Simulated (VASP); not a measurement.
Input of a VASP 6.6.1 run:

The input POSCAR:

```
Cd
1.0
    2.9618735568      0.0000000000      0.0000000000
   -1.4809367784      2.5650577429      0.0000000000
    0.0000000000      0.0000000000     11.9810934614
Cd
4
Direct
    0.0000000000      0.0000000000      0.0000000000
    0.3333333333      0.6666666667      0.2500000000
    0.0000000000      0.0000000000      0.5000000000
    0.6666666667      0.3333333333      0.7500000000
```

Contents of INCAR.step1:

```
SYSTEM = Cd
ALGO = Normal
EDIFF = 1E-4
ENCUT = 520
GGA = PE
ISMEAR = 0
LASPH = .TRUE.
LCHARG = .FALSE.
LREAL = .FALSE.
LWAVE = .TRUE.
NBANDS = 32
NELM = 60
PREC = Accurate
SIGMA = 0.1
```

Contents of INCAR.step2:

```
SYSTEM = Cd
ALGO = Normal
EDIFF = 1E-6
ENCUT = 520
ISIF = 2
ISMEAR = 0
ISTART = 1
LASPH = .TRUE.
LCHARG = .TRUE.
LELF = .TRUE.
LMIXTAU = .TRUE.
LREAL = .FALSE.
LVHAR = .TRUE.
LWAVE = .FALSE.
METAGGA = R2SCAN
NBANDS = 32
NELM = 60
PREC = Accurate
SIGMA = 0.1
```

File KPOINTS:

```
k-points
0
G
  15 15 4
  0 0 0
```

Potentials or basis: VASP PAW PBE potentials, release 64 (Cd).

The run is started by

```console
$ cat potpaw_PBE.64/Cd/POTCAR > POTCAR
$ cp INCAR.step1 INCAR
$ mpirun -np 1 vasp_std > vasp.out
$ cp INCAR.step2 INCAR
$ mpirun -np 1 vasp_std > vasp.out
```

Estimate the band gap on the k mesh.

zero (bands 24 and 25 overlap by 4.39 eV).

Predict the pressure.

-0.6 GPa.

Stress tensor (GPa, compression positive):
```
-0.51  0.00  0.00
 0.00 -0.51  0.00
 0.00  0.00 -0.75
```

Caveat: the PAW data sets were made with another functional, which shifts forces and pressure a little.

Time and hardware: the r2SCAN single point behind this (4 atoms in its input) took 11 min on one MPI rank of Intel Xeon 6975P-C (Granite Rapids). The host was shared, so the time is rough.
